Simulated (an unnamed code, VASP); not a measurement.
**LaOs3: VASP beside the unnamed code**

```
CELL_PARAMETERS angstrom
4.17009 0.02150 -0.02201
0.02150 4.16711 0.03695
-0.02201 0.03695 4.11853
ATOMIC_POSITIONS crystal
La 0.98048 0.95487 0.01115
Os 0.01868 0.57833 0.51144
Os 0.55153 0.47870 0.97192
Os 0.44931 0.98810 0.50548
```

Change from the starting cell: all atoms moved at random (sigma 0.15 Å), cell strained at random (1 %).

Alike in both runs: task single point; functional PBE; k mesh 8 × 8 × 8; occupations gaussian, width 0.05 eV; no spin polarisation.

|  | VASP | unnamed code |
| --- | --- | --- |
| version | VASP 6.6.1 | unnamed code |
| potentials or method | VASP PAW PBE potentials, release 64 (La, Os) | scalar-relativistic, plane waves, PAW |
| plane-wave cutoff (eV) | 520 | 420 |
| valence electrons in the cell | 35 | 59 |

```csv
,VASP,unnamed code,unnamed code less VASP
gap on the k mesh at the Fermi level (eV),none,none,-
pressure (GPa),8.3,7.8,-0.56
"traceless stress, the component that is largest in VASP (GPa)",5.02,4.71,-0.309
rms of the force components (eV/Å),1.624,1.581,-0.0431
```

Atom by atom the forces differ by 0.048 eV/Å (rms over components). A gap of «none» marks a metal or a gap that the smearing closes. VASP's potentials hold 35 valence electrons a cell and the unnamed code's 59, so a difference there can come from the potentials and not from the codes.

Neither program's run includes spin-orbit coupling.

Cost of the runs:

- unnamed code: 24 s of wall time on 2 threads of an Arm Neoverse V2, started by `dft run input.yaml --threads 2 --pin off --max-ram 2662MiB --backend cpu --events-out ev --progress --plain --runs-dir out`.

Each time is that of a single run on a host shared with other jobs, which can slow it. A time includes anything else that the run computed. The unnamed code was a development build. These times show the scale of the cost.
